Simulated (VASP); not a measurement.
Set up this calculation in VASP 6.6.1, as the native input.

| Item | Value |
| --- | --- |
| Task | single point |
| Functional | LDA |
| Potentials or basis | VASP PAW PBE potentials, release 64 (Gd) |
| Cutoff | 520 eV |
| k mesh | 10 × 10 × 6 |
| Occupations | methfessel-paxton, width 0.03 eV |
| Spin | collinear spin, ferromagnetic start |
| Starting moments | [7.214, 7.214] μB |
| Dipole correction | no |
| Further INCAR settings | ALGO = Normal; EDIFF = 1e-06; NBANDS = 29 |

The structure of Gd lies in POSCAR:

```
Gd
1.0
    3.4841536640      0.0000000000      0.0000000000
   -1.7420768320      3.0173655837      0.0000000000
    0.0000000000      0.0000000000      5.5867162136
Gd
2
Direct
    0.3333333333      0.6666666667      0.2500000000
    0.6666666667      0.3333333333      0.7500000000
```

The input as run:

INCAR

```
SYSTEM = Gd
ALGO = Normal
EDIFF = 1E-6
ENCUT = 520
GGA = CA
ISIF = 2
ISMEAR = 1
ISPIN = 2
LASPH = .True.
LCHARG = .False.
LMAXMIX = 6
LORBIT = 11
LREAL = .False.
LWAVE = .False.
MAGMOM = 7.214 7.214
NBANDS = 29
NELM = 150
PREC = Accurate
SIGMA = 0.03
```

KPOINTS

```
k-points
0
Gamma
  10 10 6
  0 0 0
```

Potentials or basis: VASP PAW PBE potentials, release 64 (Gd).

Launch:

```console
$ cat potpaw_PBE.64/Gd/POTCAR > POTCAR
$ mpirun -np 1 vasp_std > vasp.out
```

Results of the run:

| Item | Value |
| --- | --- |
| Pressure | -0.4 GPa |
| Net moment | 14.67 μB per cell |
| Site moments | Gd +6.90 μB |
| Valence electrons inside the program's atomic spheres | Gd 15.25 |

Caveat: the PAW data sets were made with another functional, which shifts forces and pressure a little.

Run time: 11 min on 1 thread of Intel(R) Xeon(R) 6975P-C (Granite Rapids), with other jobs on the host, peak memory 0.28 GiB.
